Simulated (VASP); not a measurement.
# Co (Fm-3m) in VASP: a series of runs

The runs below take Co through single point, with HSE06.

Program: VASP 6.6.1. These are calculated values, not measurements. Logs are shortened: lines on timing, memory, paths and dates and some standing lists are left out, and cuts for length are marked.

## (1) The cell of the first run

The structure is cubic, space group Fm-3m (No. 225). The conventional cell has a = 3.495 Å, b = 3.495 Å, c = 3.495 Å, α = 90.00°, β = 90.00°, γ = 90.00°. Co (site symmetry m-3m) has 12 Co at 2.47 Å within 3.3 Å.

This isn't the form of Co at room conditions, which is hcp.

## (2) Single point, HSE06

The input, POSCAR:

```
Co
1.0
    0.0000000000      1.7476999716      1.7476999716
    1.7476999716      0.0000000000      1.7476999716
    1.7476999716      1.7476999716      0.0000000000
Co
1
Direct
    0.0000000000      0.0000000000      0.0000000000
```

The input, INCAR.step1:

```
SYSTEM = Co
  PREC = Accurate
  ENCUT = 520
  EDIFF = 1E-5
  ISMEAR = -1
  SIGMA = 0.1
  LREAL = .FALSE.
  LASPH = .TRUE.
  NELM = 60
  ALGO = Normal
  ISIF = 2
  LWAVE = .TRUE.
  LCHARG = .FALSE.
  NBANDS = 10
  GGA = PE
```

The input, INCAR.step2:

```
SYSTEM = Co
  PREC = Accurate
  ENCUT = 520
  EDIFF = 1E-6
  ISMEAR = -1
  SIGMA = 0.1
  LREAL = .FALSE.
  LASPH = .TRUE.
  NELM = 60
  ALGO = Normal
  ISIF = 2
  LWAVE = .FALSE.
  LCHARG = .FALSE.
  GGA = PE
  LHFCALC = .TRUE.
  HFSCREEN = 0.2079
  PRECFOCK = Normal
  NBANDS = 10
  ISTART = 1
```

The input, KPOINTS:

```
regular mesh
0
G
  6 6 6
  0 0 0
```

Potentials or basis: VASP PAW PBE potentials, release 64 (Co).

On the command line:

```console
> cat potpaw_PBE.64/Co/POTCAR > POTCAR
> cp INCAR.step1 INCAR
> mpirun -np 1 vasp_std > vasp.out
> cp INCAR.step2 INCAR
> mpirun -np 1 vasp_std > vasp.out
```

OUTCAR:

```text
SYSTEM = Co
   PREC = Accurate
   ENCUT = 520
   EDIFF = 1E-6
   ISMEAR = -1
   LREAL = .FALSE.
   LASPH = .TRUE.
   NELM = 60
   ISIF = 2
   GGA = PE
   LHFCALC = .TRUE.
   HFSCREEN = 0.2079
   PRECFOCK = Normal
   ISTART = 1

 ion  position               nearest neighbor table
   1  0.000  0.000  0.000-

  LATTYP: Found a face centered cubic cell.
 ALAT       =     3.4953999432

  Lattice vectors:

 A1 = (   0.0000000000,   1.7476999716,   1.7476999716)
 A2 = (   1.7476999716,   0.0000000000,   1.7476999716)
 A3 = (   1.7476999716,   1.7476999716,   0.0000000000)

Analysis of symmetry for initial positions (statically):
=====================================================================
 Subroutine PRICEL returns:
 Original cell was already a primitive cell.

 Routine SETGRP: Setting up the symmetry group for a
 face centered cubic supercell.

 Subroutine GETGRP returns: Found 48 space group operations
 (whereof 48 operations were pure point group operations)
 out of a pool of 48 trial point group operations.

The static configuration has the point symmetry O_h .

Analysis of symmetry for dynamics (positions and initial velocities):
=====================================================================
 Subroutine PRICEL returns:
 Original cell was already a primitive cell.

 Routine SETGRP: Setting up the symmetry group for a
 face centered cubic supercell.

 Subroutine GETGRP returns: Found 48 space group operations
 (whereof 48 operations were pure point group operations)
 out of a pool of 48 trial point group operations.

The dynamic configuration has the point symmetry O_h .

 Subroutine INISYM returns: Found 48 space group operations
 (whereof 48 operations are pure point group operations),
 and found     1 'primitive' translations

----------------------------------------------------------------------------------------

                                     Primitive cell

  volume of cell :      10.6765

  direct lattice vectors                    reciprocal lattice vectors
     0.000000000  1.747699972  1.747699972    -0.286090295  0.286090295  0.286090295
     1.747699972  0.000000000  1.747699972     0.286090295 -0.286090295  0.286090295
     1.747699972  1.747699972  0.000000000     0.286090295  0.286090295 -0.286090295

  length of vectors
     2.471621003  2.471621003  2.471621003     0.495522926  0.495522926  0.495522926

  position of ions in fractional coordinates (direct lattice)
     0.000000000  0.000000000  0.000000000

  ion indices of the primitive-cell ions
   primitive index   ion index
                 1           1

----------------------------------------------------------------------------------------

 KPOINTS: regular mesh

Automatic generation of k-mesh.
 Grid dimensions read from file:
 generate k-points for:    6    6    6

 Generating k-lattice:

  Cartesian coordinates                     Fractional coordinates (reciprocal lattice)
    -0.047681716  0.047681716  0.047681716     0.166666667  0.000000000  0.000000000
     0.047681716 -0.047681716  0.047681716     0.000000000  0.166666667  0.000000000
     0.047681716  0.047681716 -0.047681716     0.000000000  0.000000000  0.166666667

  Length of vectors
     0.082587154  0.082587154  0.082587154

  Shift w.r.t. Gamma in fractional coordinates (k-lattice)
     0.000000000  0.000000000  0.000000000

 Subroutine IBZKPT returns following result:
 ===========================================

 Found     16 irreducible k-points:

 Following reciprocal coordinates:
            Coordinates               Weight
  0.000000  0.000000  0.000000      1.000000
  0.166667  0.000000  0.000000      8.000000
  0.333333  0.000000  0.000000      8.000000
  0.500000  0.000000  0.000000      4.000000
  0.166667  0.166667  0.000000      6.000000
  0.333333  0.166667  0.000000     24.000000
[... 8 lines left out ...]
 -0.333333  0.333333  0.166667     24.000000
 -0.333333  0.500000  0.166667     12.000000
   k-points           NKPTS =     16   k-points in BZ     NKDIM =    216   number of bands    NBANDS=     10
   number of dos      NEDOS =    301   number of ions     NIONS =      1
   total plane-waves  NPLWV =   5832
   dimension x,y,z NGX =    18 NGY =   18 NGZ =   18
   dimension x,y,z NGXF=    36 NGYF=   36 NGZF=   36
   ions per type =               1
   NGX,Y,Z   is equivalent  to a cutoff of  12.11, 12.11, 12.11 a.u.
   NGXF,Y,Z  is equivalent  to a cutoff of  24.21, 24.21, 24.21 a.u.
 SYSTEM =  Co
   PREC   = accura    normal or accurate (medium, high low for compatibility)
   ISTART =      1    job   : 0-new  1-cont  2-samecut
   ICHARG =      0    charge: 1-file 2-atom 10-const
   ISPIN  =      1    spin polarized calculation?
   LNONCOLLINEAR =      F non collinear calculations
   LSORBIT =      F    spin-orbit coupling
   LASPH  =      T    aspherical Exc in radial PAW
   ENCUT  =  520.0 eV  38.22 Ry    6.18 a.u.   4.60  4.60  4.60*2*pi/ulx,y,z
   NELM   =     60;   NELMIN=  2; NELMDL=  0     # of ELM steps
   EDIFF  = 0.1E-05   stopping-criterion for ELM
   LREAL  =      F    real-space projection
   EDIFFG = 0.1E-04   stopping-criterion for IOM
   NSW    =      0    number of steps for IOM
   IBRION =     -1    ionic relax: 0-MD 1-quasi-New 2-CG
   NFREE  =      0    steps in history (QN), initial steepest desc. (CG)
   ISIF   =      2    stress and relaxation
   ISYM   =      3    0-nonsym 1-usesym 2-fastsym
   POTIM  = 0.5000    time-step for ionic-motion
   TEBEG  =    0.0;   TEEND  =   0.0 temperature during run
   PSTRESS=    0.0 pullay stress
   NELECT =       9.0000    total number of electrons
   NUPDOWN=      -1.0000    fix difference up-down
   EMIN   =  10.00;   EMAX   =-10.00  energy-range for DOS
   EFERMI =   0.00;   METHOD = LEGACY
   ISMEAR =    -1;   SIGMA  =   0.10  broadening in eV -4-tet -1-fermi 0-gaus
   EFERMI_NEDOS =   21; number of points for ismear=-14 and -15
   IALGO  =     38    algorithm
   IMIX   =      1    mixing-type and parameters
     AMIX     =   0.40;   BMIX     =  1.00
     AMIX_MAG =   1.60;   BMIX_MAG =  1.00
  volume/ion in A,a.u.               =      10.68        72.05
  Fermi-wavevector in a.u.,A,eV,Ry     =   1.546484  2.922431 32.539871  2.391613
  Thomas-Fermi vector in A             =   2.651714
   LORBIT       =      0    0 simple, 1 ext, 2 COOP (PROOUT), +10 PAW based schemes
   GGA     = PE    functional components
   LHFCALC =     T    Hartree Fock is set to
   PRECFOCK=normal    Normal, Fast or Accurate (Low or Medium for compatibility)
   ENCUT4O =  -1.0   cutoff for four orbital integrals eV
   NKREDX  =     1    reduce k-point grid by
   NKREDY  =     1    reduce k-point grid by
   NKREDZ  =     1    reduce k-point grid by
   AEXX    =    0.2500 exact exchange contribution
   HFSCREEN=    0.2079 screening length (either q_TF or 0.3 A-1)
   HFSCREENC=   0.2079 screening length for correlation (either q_TF or 0.3 A-1)
   ENCUTFOCK=  -1.0 apply spherical cutoff to Coloumb kernel
   IVDW    =     0    specifies the selected vdW correction
   LEPSILON=     F    determine dielectric tensor
   LRPA    =     F    only Hartree local field effects (RPA)
 non-spin polarized calculation
  energy-cutoff  :      520.00
  volume of cell :       10.68
 maximum number of plane-waves:       302
  NGX = 14; NGY = 14; NGZ = 14

 number of electron       8.9999995 magnetization

 Free energy of the ion-electron system (eV)
  ---------------------------------------------------
  ext. energy  EPLUGINS =         0.00000000
  ---------------------------------------------------
  free energy    TOTEN  =        -7.94009093 eV

  energy without entropy =       -7.87866390  energy(sigma->0) =       -7.90937742

 E-fermi :   9.7635     XC(G=0): -10.9647

 val. band max:        9.7432843739   @ k =   0.3333   0.1667   0.0000
 cond. band min:       9.9948005022   @ k =   0.3333   0.3333   0.0000
 fundamental gap:      0.2515161283
 Fermi energy:         9.7634893181

 k-point     1 :       0.0000    0.0000    0.0000
  band No.  band energies     occupation
      1       0.1497      2.00000
      2       7.6510      2.00000
      3       7.6510      2.00000
      4       7.6510      2.00000
      5       7.9522      2.00000
      6       7.9522      2.00000
      7      34.5649      0.00000
      8      39.6093      0.00000
      9      39.6093      0.00000
     10      39.6094      0.00000

 k-point     2 :       0.1667    0.0000    0.0000
  band No.  band energies     occupation
      1       1.3644      2.00000
      2       7.3582      2.00000
      3       7.6035      2.00000
      4       7.6035      2.00000
      5       8.2918      2.00000
      6       8.2918      2.00000
      7      30.8857      0.00000
      8      35.6726      0.00000
      9      38.6188      0.00000
     10      38.6188      0.00000

 k-point     3 :       0.3333    0.0000    0.0000
  band No.  band energies     occupation
      1       3.8746      2.00000
      2       7.1055      2.00000
      3       7.1055      2.00000
      4       7.7558      2.00000
      5       9.5289      1.82519
      6       9.5289      1.82517
      7      22.8918      0.00000
      8      34.0810      0.00000
      9      37.6644      0.00000
     10      37.6644      0.00000

 k-point     4 :       0.5000    0.0000    0.0000
  band No.  band energies     occupation
      1       4.5082      2.00000
      2       6.8602      2.00000
      3       6.8602      2.00000
      4      10.0608      0.09731
      5      10.2550      0.01457
      6      10.2550      0.01457
      7      18.1922      0.00000
      8      33.1572      0.00000
      9      37.2821      0.00000
     10      37.2821      0.00000

 k-point     5 :       0.1667    0.1667    0.0000
  band No.  band energies     occupation
      1       1.7410      2.00000
      2       6.9900      2.00000
      3       7.4873      2.00000
      4       8.1984      2.00000
      5       8.3193      2.00000
      6       8.3193      2.00000
      7      33.5352      0.00000
      8      34.6445      0.00000
      9      34.6445      0.00000
     10      35.0621      0.00000

 k-point     6 :       0.3333    0.1667    0.0000
  band No.  band energies     occupation
      1       3.8313      2.00000
      2       6.5209      2.00000
      3       7.1291      2.00000
      4       7.8352      2.00000
      5       9.5799      1.72495
      6       9.7433      1.10068
      7      26.0646      0.00000
      8      32.2807      0.00000
      9      32.5365      0.00000
     10      35.7344      0.00000
[... 79 lines left out ...]
 k-point    13 :       0.5000    0.5000    0.0000
  band No.  band energies     occupation
      1       3.8574      2.00000
      2       5.2027      2.00000
      3       8.9189      1.99957
      4      11.0282      0.00001
      5      11.0282      0.00001
      6      13.1789      0.00000
      7      21.4066      0.00000
      8      26.7086      0.00000
      9      26.7086      0.00000
     10      32.3472      0.00000

 k-point    14 :       0.5000    0.3333    0.1667
  band No.  band energies     occupation
      1       4.9872      2.00000
      2       6.2955      2.00000
      3       6.9122      2.00000
      4       8.1366      2.00000
      5      10.0307      0.12926
      6      12.5479      0.00000
      7      24.3712      0.00000
      8      25.3289      0.00000
      9      29.1746      0.00000
     10      38.9121      0.00000

 k-point    15 :      -0.3333    0.3333    0.1667
  band No.  band energies     occupation
      1       5.3089      2.00000
      2       6.1868      2.00000
      3       7.1976      2.00000
      4       7.8563      2.00000
      5      10.6255      0.00036
      6      16.5071      0.00000
      7      18.7939      0.00000
      8      25.4860      0.00000
      9      26.6648      0.00000
     10      39.3866      0.00000

 k-point    16 :      -0.3333    0.5000    0.1667
  band No.  band energies     occupation
      1       4.5865      2.00000
      2       5.9194      2.00000
      3       8.1411      2.00000
      4       8.2528      2.00000
      5      11.0692      0.00000
      6      17.0762      0.00000
      7      21.6011      0.00000
      8      22.4528      0.00000
      9      24.2590      0.00000
     10      37.9845      0.00000

------------------------ aborting loop because EDIFF is reached ----------------------------------------

  FORCE on cell =-STRESS in cart. coord.  units (eV):
  Direction    XX          YY          ZZ          XY          YZ          ZX
  --------------------------------------------------------------------------------------
  -------------------------------------------------------------------------------------
  Total       -0.9843187     -0.9843187     -0.9843187      0.0000000      0.0000000     -0.0000000
  in kB     -147.7119614   -147.7119614   -147.7119614      0.0000000      0.0000000     -0.0000000
  external PRESSURE =    -147.7119614 kB  Pullay stress =       0.0000000 kB

 VOLUME and BASIS-vectors are now :
 -----------------------------------------------------------------------------
  energy-cutoff  :      520.00
  volume of cell :       10.68
      direct lattice vectors                 reciprocal lattice vectors
     0.000000000  1.747699972  1.747699972    -0.286090295  0.286090295  0.286090295
     1.747699972  0.000000000  1.747699972     0.286090295 -0.286090295  0.286090295
     1.747699972  1.747699972  0.000000000     0.286090295  0.286090295 -0.286090295

 POSITION                                       TOTAL-FORCE (eV/Angst)
 -----------------------------------------------------------------------------------
      0.00000      0.00000      0.00000         0.000000      0.000000      0.000000
 -----------------------------------------------------------------------------------
    total drift:                                0.000003      0.000004      0.000007

  FREE ENERGIE OF THE ION-ELECTRON SYSTEM (eV)
  ---------------------------------------------------
  free  energy   TOTEN  =        -7.9400909314 eV

  energy  without entropy=       -7.8786638990  energy(sigma->0) =       -7.90937742
```

Wall time 10 min (1 thread of Intel Xeon 8259CL, shared host); peak memory 0.22 GiB.

Results:

```
Free energy            : -7.9401 eV
Pressure               : -14.8 GPa
Band gap on the k mesh : zero (an odd number of electrons rules out a gap without spin polarisation)
```

Caveat: the k points lie up to 0.52 Å⁻¹ apart, too coarse for converged energies and pressures of a metal; the PAW data sets were made with another functional, which shifts forces and pressure a little; the run has no spin polarisation. Spin polarisation is off, so any magnetic state and its effect on volume and gap are missing.

## (3) Single point, HSE06

POSCAR is that of step 2.

The input, INCAR.step1:

```
  PREC = Accurate
  ENCUT = 520
  EDIFF = 1E-5
  ISMEAR = -1
  SIGMA = 0.1
  LREAL = F
  LASPH = T
  NELM = 100
  ALGO = Normal
  ISIF = 2
  LWAVE = T
  LCHARG = F
  NBANDS = 10
  GGA = PE
```

The input, INCAR.step2:

```
  PREC = Accurate
  ENCUT = 520
  EDIFF = 1E-6
  ISMEAR = -1
  SIGMA = 0.1
  LREAL = F
  LASPH = T
  NELM = 100
  ALGO = Normal
  ISIF = 2
  LWAVE = F
  LCHARG = F
  GGA = PE
  LHFCALC = T
  HFSCREEN = 0.2079
  PRECFOCK = Normal
  NBANDS = 10
  ISTART = 1
```

The input, KPOINTS:

```
regular mesh
0
Gamma
  6 6 6
```

Potentials or basis: VASP PAW PBE potentials, release 64 (Co).

On the command line:

```console
> cat potpaw_PBE.64/Co/POTCAR > POTCAR
> cp INCAR.step1 INCAR
> mpirun -np 1 vasp_std > vasp.out
> cp INCAR.step2 INCAR
> mpirun -np 1 vasp_std > vasp.out
```

Run time: 9.1 min. Hardware: 1 thread of Intel Xeon 8259CL, shared host; peak memory 0.22 GiB.

The run converged. Its results:

```yaml
Free_energy: -7.9401 eV
Pressure: -14.8 GPa
Band_gap_on_the_k_mesh: zero (an odd number of electrons rules out a gap without spin polarisation)
```

Levels at points of the mesh, in eV from the Fermi level:
```
           k point  band 1  band 2  band 3  band 4  band 5  band 6  band 7  band 8
(0.00, 0.00, 0.00)   -9.61   -2.11   -2.11   -2.11   -1.81   -1.81   24.80   29.85
(0.50, 0.00, 0.00)   -5.26   -2.90   -2.90    0.30    0.49    0.49    8.43   23.39
(0.50, 0.50, 0.00)   -5.91   -4.56   -0.84    1.26    1.26    3.42   11.64   16.95
```

Caveat: the k points lie up to 0.52 Å⁻¹ apart, too coarse for converged energies and pressures of a metal; the PAW data sets were made with another functional, which shifts forces and pressure a little; the run has no spin polarisation.

The gap in the log of VASP goes by the Fermi energy; the results here count the filled bands.